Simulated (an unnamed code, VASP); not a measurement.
## One calculation of C, two programs

File POSCAR:

```
C
1.0
   -2.3926722501      2.3926722501      2.5019821499
    2.3926722501     -2.3926722501      2.5019821499
    2.3926722501      2.3926722501     -2.5019821499
C
8
Direct
    0.3254551632      0.0000000000      0.0000000000
    0.6745448368      0.6745448368      0.6745448368
    0.0000000000      0.3254551632      0.0000000000
    0.0000000000      0.0000000000      0.3254551632
    0.0000000000      0.6745448368      0.0000000000
    0.3254551632      0.3254551632      0.3254551632
    0.6745448368      0.0000000000      0.0000000000
    0.0000000000      0.0000000000      0.6745448368
```

Contents of INCAR.step1:

```
SYSTEM = C
ALGO     = Normal         ! electronic algorithm
EDIFF    = 1E-4           ! SCF threshold, eV
ENCUT    = 520            ! plane-wave cutoff, eV
GGA      = PE             ! functional
ISMEAR   = 0              ! smearing method
LASPH    = .True.         ! aspherical terms in the spheres
LCHARG   = .False.        ! write CHGCAR
LREAL    = .False.        ! projectors in reciprocal space
LWAVE    = .True.         ! write WAVECAR
NBANDS   = 26             ! bands
NELM     = 100            ! most SCF steps
PREC     = Accurate       ! precision mode
SIGMA    = 0.05           ! smearing width, eV
```

The input INCAR.step2:

```
SYSTEM = C
ALGO     = Normal         ! electronic algorithm
EDIFF    = 1E-6           ! SCF threshold, eV
ENCUT    = 520            ! plane-wave cutoff, eV
ISIF     = 2              ! what is computed and relaxed
ISMEAR   = 0              ! smearing method
ISTART   = 1            
LASPH    = .True.         ! aspherical terms in the spheres
LCHARG   = .False.        ! write CHGCAR
LMIXTAU  = .True.       
LREAL    = .False.        ! projectors in reciprocal space
LWAVE    = .False.        ! write WAVECAR
METAGGA  = R2SCAN         ! meta-GGA
NBANDS   = 26             ! bands
NELM     = 100            ! most SCF steps
PREC     = Accurate       ! precision mode
SIGMA    = 0.05           ! smearing width, eV
```

Contents of KPOINTS:

```
k-points
0
Gamma
  8 8 8
  0 0 0
```

Input for the unnamed code:

```yaml
crystal:
  lattice:
    - [-2.3926722501, 2.3926722501, 2.5019821499]
    - [2.3926722501, -2.3926722501, 2.5019821499]
    - [2.3926722501, 2.3926722501, -2.5019821499]
  atoms:
    - { symbol: C, position: [0.3254551632, 0.0, 0.0] }
    - { symbol: C, position: [0.6745448368, 0.6745448368, 0.6745448368] }
    - { symbol: C, position: [0.0, 0.3254551632, 0.0] }
    - { symbol: C, position: [0.0, 0.0, 0.3254551632] }
    - { symbol: C, position: [0.0, 0.6745448368, 0.0] }
    - { symbol: C, position: [0.3254551632, 0.3254551632, 0.3254551632] }
    - { symbol: C, position: [0.6745448368, 0.0, 0.0] }
    - { symbol: C, position: [0.0, 0.0, 0.6745448368] }
basis:
  ecutwfc: 500
kpoints:
  mp_grid: { grid: [8, 8, 8] }
hamiltonian:
  xc: r2scan
scf:
  occupations: { method: gaussian, width: 0.05 }
output:
  forces: true
  stress: true
  eigenvalues: true
```

Change from the starting cell: strain -0.015 along x and y, +0.030 along z, atoms carried along.

Alike in both runs: task single point; functional r2SCAN; k mesh 8 × 8 × 8; occupations gaussian, width 0.05 eV; no spin polarisation.

```csv
,VASP,unnamed code
version,VASP 6.6.1,unnamed code
potentials or method,"VASP PAW PBE potentials, release 64 (C)","scalar-relativistic, plane waves, PAW"
plane-wave cutoff (eV),520,500
valence electrons in the cell,32,32
```

|  | VASP | unnamed code | unnamed code less VASP |
| --- | --- | --- | --- |
| gap on the k mesh at the Fermi level (eV) | 2.50 | 2.51 | +0.018 |
| least direct gap on the mesh (eV) | 2.88 | 2.91 | +0.028 |
| pressure (GPa) | 1.7 | 0.9 | -0.87 |
| traceless stress, the component that is largest in VASP (GPa) | -16.42 | -16.22 | +0.201 |
| rms of the force components (eV/Å) | 0.487 | 0.474 | -0.0135 |

VASP's potentials were made for PBE, not for r2SCAN. Atom by atom the forces differ by 0.028 eV/Å (rms over components).

Run times:

- unnamed code: 4.7 s of wall time on 2 threads of an Arm Neoverse V2, started by `dft run input.yaml --threads 2 --pin off --max-ram 5120MiB --backend cpu --events-out ev --progress --plain --runs-dir out`.

Each time is that of a single run on a host shared with other jobs, which can slow it. A time includes anything else that the run computed. The unnamed code was a development build.
